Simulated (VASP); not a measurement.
# ScHO2 (P1) in VASP: a series of runs

ScHO2 is run at these levels: PBEsol; tasks: single point.

Program: VASP 6.6.1. These are calculated values, not measurements. Logs are shortened: lines on timing, memory, paths and dates and some standing lists are left out, and cuts for length are marked.

**1. The cell of the first run**

The typed cell holds 4 atoms: a = 4.900 Å, b = 4.900 Å, c = 4.900 Å, α = 38.52°, β = 38.52°, γ = 38.52°.

**2. Single point, PBEsol (all Sc atoms moved +0.225 Å, as atom 1 along Cartesian [1 1 1])**

Input file INCAR:

```
SYSTEM = ScHO2
PREC = Accurate ; ENCUT = 520
EDIFF = 1E-6 ; ISMEAR = 0
SIGMA = 0.05 ; LREAL = .False.
LASPH = .True. ; NELM = 100
ALGO = Normal ; ISIF = 2
LWAVE = .False. ; LCHARG = .False.
GGA = PS ; NBANDS = 20
```

Input file KPOINTS:

```
Automatic mesh
0
Gamma
  9 9 9
  0 0 0
```

Input file POSCAR:

```
ScHO2
1.0
    1.6165890435      0.9333381194      4.5309241552
   -1.6165890435      0.9333381194      4.5309241552
    0.0000000000     -1.8666762389      4.5309241552
Sc H O
1 1 2
Direct
    0.0729321851     -0.0074245457     -0.0368371505
    0.5000000000      0.5000000000      0.5000000000
    0.5897010000      0.5897010000      0.5897010000
    0.4102990000      0.4102990000      0.4102990000
```

Potentials or basis: VASP PAW PBE potentials, release 64 (Sc_sv, H, O).

On the command line:

```sh
$ cat potpaw_PBE.64/Sc_sv/POTCAR potpaw_PBE.64/H/POTCAR potpaw_PBE.64/O/POTCAR > POTCAR
$ mpirun -np 1 vasp_std > vasp.out
```

OUTCAR:

```text
SYSTEM = ScHO2
   PREC = Accurate
   ENCUT = 520
   EDIFF = 1E-6
   ISMEAR = 0
   LREAL = .False.
   LASPH = .True.
   NELM = 100
   ISIF = 2
   GGA = PS

 ion  position               nearest neighbor table
   1  0.073  0.993  0.963-   4 1.97   4 2.04   3 2.06   4 2.24   3 2.25   3 2.32
   2  0.500  0.500  0.500-   3 1.22   4 1.22
   3  0.590  0.590  0.590-   2 1.22   1 2.06   1 2.25   1 2.32
   4  0.410  0.410  0.410-   2 1.22   1 1.97   1 2.04   1 2.24

  LATTYP: Found a trigonal (rhomboedric) cell.
 ALAT       =     4.9003830341
 COS(alpha) =     0.7823447222

  Lattice vectors:

 A1 = (   1.6165890435,   0.9333381194,   4.5309241552)
 A2 = (  -1.6165890435,   0.9333381194,   4.5309241552)
 A3 = (   0.0000000000,  -1.8666762389,   4.5309241552)

Analysis of symmetry for initial positions (statically):
=====================================================================
 Subroutine PRICEL returns:
 Original cell was already a primitive cell.

 Routine SETGRP: Setting up the symmetry group for a
 trigonal (rhombohedral) supercell.

 Subroutine GETGRP returns: Found  1 space group operations
 (whereof  1 operations were pure point group operations)
 out of a pool of 12 trial point group operations.

The static configuration has the point symmetry C_1 .

Analysis of symmetry for dynamics (positions and initial velocities):
=====================================================================
 Subroutine PRICEL returns:
 Original cell was already a primitive cell.

 Routine SETGRP: Setting up the symmetry group for a
 trigonal (rhombohedral) supercell.

 Subroutine GETGRP returns: Found  1 space group operations
 (whereof  1 operations were pure point group operations)
 out of a pool of 12 trial point group operations.

The dynamic configuration has the point symmetry C_1 .

 Subroutine INISYM returns: Found  1 space group operations
 (whereof  1 operations are pure point group operations),
 and found     1 'primitive' translations

----------------------------------------------------------------------------------------

                                     Primitive cell

  volume of cell :      41.0182

  direct lattice vectors                    reciprocal lattice vectors
     1.616589044  0.933338119  4.530924155     0.309293201  0.178570513  0.073568509
[... 89 lines left out ...]
   NELM   =    100;   NELMIN=  2; NELMDL= -5     # of ELM steps
   EDIFF  = 0.1E-05   stopping-criterion for ELM
   LREAL  =      F    real-space projection
   EDIFFG = 0.1E-04   stopping-criterion for IOM
   NSW    =      0    number of steps for IOM
   IBRION =     -1    ionic relax: 0-MD 1-quasi-New 2-CG
   NFREE  =      0    steps in history (QN), initial steepest desc. (CG)
   ISIF   =      2    stress and relaxation
   ISYM   =      2    0-nonsym 1-usesym 2-fastsym
   POTIM  = 0.5000    time-step for ionic-motion
   TEBEG  =    0.0;   TEEND  =   0.0 temperature during run
   PSTRESS=    0.0 pullay stress
   NELECT =      24.0000    total number of electrons
   NUPDOWN=      -1.0000    fix difference up-down
   EMIN   =  10.00;   EMAX   =-10.00  energy-range for DOS
   EFERMI =   0.00;   METHOD = LEGACY
   ISMEAR =     0;   SIGMA  =   0.05  broadening in eV -4-tet -1-fermi 0-gaus
   EFERMI_NEDOS =   21; number of points for ismear=-14 and -15
   IALGO  =     38    algorithm
   IMIX   =      4    mixing-type and parameters
     AMIX     =   0.40;   BMIX     =  1.00
     AMIX_MAG =   1.60;   BMIX_MAG =  1.00
  volume/ion in A,a.u.               =      10.25        69.20
  Fermi-wavevector in a.u.,A,eV,Ry     =   1.369261  2.587529 25.509246  1.874877
  Thomas-Fermi vector in A             =   2.495152
   LORBIT       =      0    0 simple, 1 ext, 2 COOP (PROOUT), +10 PAW based schemes
   GGA     = PS    functional components
   LHFCALC =     F    Hartree Fock is set to
   AEXX    =    0.0000 exact exchange contribution
   IVDW    =     0    specifies the selected vdW correction
   LEPSILON=     F    determine dielectric tensor
   LRPA    =     F    only Hartree local field effects (RPA)
 non-spin polarized calculation
 Gauss-broadening in eV      SIGMA  =   0.05
  energy-cutoff  :      520.00
  volume of cell :       41.02
 maximum number of plane-waves:      1122
   NGX = 19   NGY = 19   NGZ = 19

 number of electron      24.0000002 magnetization

 Free energy of the ion-electron system (eV)
  ---------------------------------------------------
  ext. energy  EPLUGINS =         0.00000000
  ---------------------------------------------------
  free energy    TOTEN  =       -30.63436877 eV

  energy without entropy =      -30.63436877  energy(sigma->0) =      -30.63436877

 E-fermi :   1.6435     XC(G=0): -10.3770

 val. band max:        1.2651912853   @ k =   0.4444   0.4444   0.4444
 cond. band min:       5.3026028439   @ k =   0.4444   0.4444  -0.0000
 fundamental gap:      4.0374115586
 Fermi energy:         1.6434519517

 k-point     1 :       0.0000    0.0000    0.0000
  band No.  band energies     occupation
      1     -45.8033      2.00000
      2     -24.6906      2.00000
      3     -24.3694      2.00000
      4     -24.3431      2.00000
      5     -16.3545      2.00000
      6     -13.9903      2.00000
[... 541 lines left out ...]
     19      13.8806      0.00000
     20      15.0512      0.00000

 [... further k-points ...]

------------------------ aborting loop because EDIFF is reached ----------------------------------------

  FORCE on cell =-STRESS in cart. coord.  units (eV):
  Direction    XX          YY          ZZ          XY          YZ          ZX
  --------------------------------------------------------------------------------------
  -------------------------------------------------------------------------------------
  Total       -0.8332398      0.4937264     -0.9637529     -0.4264720      0.5447239      0.0690971
  in kB      -32.5464705     19.2850279    -37.6443346    -16.6580597     21.2769970      2.6989436
  external PRESSURE =     -16.9685924 kB  Pullay stress =       0.0000000 kB

 VOLUME and BASIS-vectors are now :
 -----------------------------------------------------------------------------
  energy-cutoff  :      520.00
  volume of cell :       41.02
      direct lattice vectors                 reciprocal lattice vectors
     1.616589044  0.933338119  4.530924155     0.309293201  0.178570513  0.073568509
    -1.616589044  0.933338119  4.530924155    -0.309293201  0.178570513  0.073568509
     0.000000000 -1.866676239  4.530924155     0.000000000 -0.357141026  0.073568509

 POSITION                                       TOTAL-FORCE (eV/Angst)
 -----------------------------------------------------------------------------------
     -1.48669     -0.80343      9.19175        -0.697615     -0.933245     -1.993124
      0.00000     -0.00000      6.79639         0.034420      0.032563      0.967255
      0.00000     -0.00000      8.01567         0.252409      0.148959      0.419902
      0.00000     -0.00000      5.57710         0.410786      0.751723      0.605967
 -----------------------------------------------------------------------------------
    total drift:                               -0.000242     -0.000239     -0.001010

  FREE ENERGIE OF THE ION-ELECTRON SYSTEM (eV)
  ---------------------------------------------------
  free  energy   TOTEN  =       -30.6343687699 eV

  energy  without entropy=      -30.6343687699  energy(sigma->0) =      -30.63436877
```

stdout:

```text
POSCAR found type information on POSCAR ScH O
 POSCAR found :  3 types and       4 ions
 scaLAPACK will be used
 -----------------------------------------------------------------------------
|                                                                             |
|                                                                             |
|     You enforced a specific xc type in the INCAR file but a different       |
|     I HOPE YOU KNOW WHAT YOU ARE DOING!                                     |
|                                                                             |
 -----------------------------------------------------------------------------

 LDA part: xc-table for (Slater+PW92), standard interpolation
 POSCAR, INCAR and KPOINTS ok, starting setup
 FFT: planning ... GRIDC
 FFT: planning ... GRID_SOFT
 FFT: planning ... GRID
 WAVECAR not read
 entering main loop
```

Run time: 5.3 min. Hardware: 1 thread of AMD EPYC 9R45 (Zen 5), shared host; peak memory 0.4 GiB.

What came out:

```yaml
Free_energy: -30.6344 eV
Pressure: -1.7 GPa
Largest_force: 2.309 eV/Å
Band_gap_on_the_k_mesh: 4.04 eV (least direct gap 4.49 eV)
```

Forces on the atoms (eV/Å):
```
Sc  -0.698 -0.933 -1.993
H    0.034  0.033  0.967
O    0.252  0.149  0.420
O    0.411  0.752  0.606
```

Caveat: the cell differs from its parent crystal (all Sc atoms moved +0.225 Å, as atom 1 along Cartesian [1 1 1]); the stress differs along the axes, from -4 to 2 GPa; the PAW data sets were made with another functional, which shifts forces and pressure a little. A k mesh can miss the band edges.

**3. Single point, PBEsol (all Sc atoms moved -0.300 Å, as atom 1 along Cartesian [1 1 1])**

Input file INCAR:

```
SYSTEM = ScHO2
PREC = Accurate
ENCUT = 520
EDIFF = 1E-6
ISMEAR = 0
SIGMA = 0.05
LREAL = .False.
LASPH = .True.
NELM = 100
ALGO = Normal
ISIF = 2
LWAVE = .False.
LCHARG = .False.
GGA = PS
NBANDS = 20
```

KPOINTS is that of step 2.

POSCAR: that of step 2 with these lines changed.

```diff
@@ -8,3 +8,3 @@
 Direct
-    0.0729321851     -0.0074245457     -0.0368371505
+   -0.0972429135      0.0098993943      0.0491162007
     0.5000000000      0.5000000000      0.5000000000
```

Potentials or basis: VASP PAW PBE potentials, release 64 (Sc_sv, H, O).

On the command line:

```sh
$ cat potpaw_PBE.64/Sc_sv/POTCAR potpaw_PBE.64/H/POTCAR potpaw_PBE.64/O/POTCAR > POTCAR
$ mpirun -np 1 vasp_std > vasp.out
```

OUTCAR:

```text
SYSTEM = ScHO2
   PREC = Accurate
   ENCUT = 520
   EDIFF = 1E-6
   ISMEAR = 0
   LREAL = .False.
   LASPH = .True.
   NELM = 100
   ISIF = 2
   GGA = PS

 ion  position               nearest neighbor table
   1  0.903  0.010  0.049-   3 1.91   3 2.02   4 2.04   3 2.28   4 2.30   4 2.38
   2  0.500  0.500  0.500-   3 1.22   4 1.22
   3  0.590  0.590  0.590-   2 1.22   1 1.91   1 2.02   1 2.28
   4  0.410  0.410  0.410-   2 1.22   1 2.04   1 2.30   1 2.38

  LATTYP: Found a trigonal (rhomboedric) cell.
 ALAT       =     4.9003830341
 COS(alpha) =     0.7823447222

  Lattice vectors:

 A1 = (   1.6165890435,   0.9333381194,   4.5309241552)
 A2 = (  -1.6165890435,   0.9333381194,   4.5309241552)
 A3 = (   0.0000000000,  -1.8666762389,   4.5309241552)

Analysis of symmetry for initial positions (statically):
=====================================================================
 Subroutine PRICEL returns:
 Original cell was already a primitive cell.

 Routine SETGRP: Setting up the symmetry group for a
 trigonal (rhombohedral) supercell.

[... 167 lines left out ...]

  energy without entropy =      -30.44533625  energy(sigma->0) =      -30.44533625

 E-fermi :   1.6360     XC(G=0): -10.3686

 val. band max:        1.3411250133   @ k =   0.4444   0.4444   0.4444
 cond. band min:       5.3663071575   @ k =   0.4444   0.4444  -0.0000
 fundamental gap:      4.0251821441
 Fermi energy:         1.6359573824

 k-point     1 :       0.0000    0.0000    0.0000
  band No.  band energies     occupation
      1     -45.7394      2.00000
      2     -24.6480      2.00000
      3     -24.3430      2.00000
      4     -24.2932      2.00000
      5     -16.4183      2.00000
      6     -13.9662      2.00000
[... 541 lines left out ...]
     19      13.8977      0.00000
     20      15.0120      0.00000

 [... further k-points ...]

------------------------ aborting loop because EDIFF is reached ----------------------------------------

  FORCE on cell =-STRESS in cart. coord.  units (eV):
  Direction    XX          YY          ZZ          XY          YZ          ZX
  --------------------------------------------------------------------------------------
  -------------------------------------------------------------------------------------
  Total       -0.5516642      1.8366520     -0.7787416     -0.7919925      0.9576150      0.0879640
  in kB      -21.5480871     71.7399022    -30.4177628    -30.9353439     37.4045839      3.4358889
  external PRESSURE =       6.5913508 kB  Pullay stress =       0.0000000 kB

 VOLUME and BASIS-vectors are now :
 -----------------------------------------------------------------------------
  energy-cutoff  :      520.00
  volume of cell :       41.02
      direct lattice vectors                 reciprocal lattice vectors
     1.616589044  0.933338119  4.530924155     0.309293201  0.178570513  0.073568509
    -1.616589044  0.933338119  4.530924155    -0.309293201  0.178570513  0.073568509
     0.000000000 -1.866676239  4.530924155     0.000000000 -0.357141026  0.073568509

 POSITION                                       TOTAL-FORCE (eV/Angst)
 -----------------------------------------------------------------------------------
      1.44338      0.76013      4.35772         0.909005      1.471341      2.759778
      0.00000     -0.00000      6.79639        -0.047763     -0.044312     -1.269128
      0.00000     -0.00000      8.01567        -0.553999     -1.265357     -1.059398
      0.00000     -0.00000      5.57710        -0.307243     -0.161671     -0.431251
 -----------------------------------------------------------------------------------
    total drift:                                0.000259      0.000238      0.001360

  FREE ENERGIE OF THE ION-ELECTRON SYSTEM (eV)
  ---------------------------------------------------
  free  energy   TOTEN  =       -30.4453362492 eV

  energy  without entropy=      -30.4453362492  energy(sigma->0) =      -30.44533625
```

Wall time 4.8 min (1 thread of AMD EPYC 9R45 (Zen 5), shared host); peak memory 0.4 GiB.

What came out:

| Quantity | Value |
| --- | --- |
| Free energy | -30.4453 eV |
| Pressure | 0.7 GPa |
| Largest force | 3.257 eV/Å |
| Band gap on the k mesh | 4.03 eV (least direct gap 4.54 eV) |

Forces in eV/Å, atoms in the order of the input:
```
Sc   0.909  1.471  2.760
H   -0.048 -0.044 -1.269
O   -0.554 -1.265 -1.059
O   -0.307 -0.162 -0.431
```

Caveat: the cell differs from its parent crystal (all Sc atoms moved -0.300 Å, as atom 1 along Cartesian [1 1 1]); the stress differs along the axes, from -3 to 7 GPa; the PAW data sets were made with another functional, which shifts forces and pressure a little. A k mesh can miss the band edges.

[end of part 1 of 2]
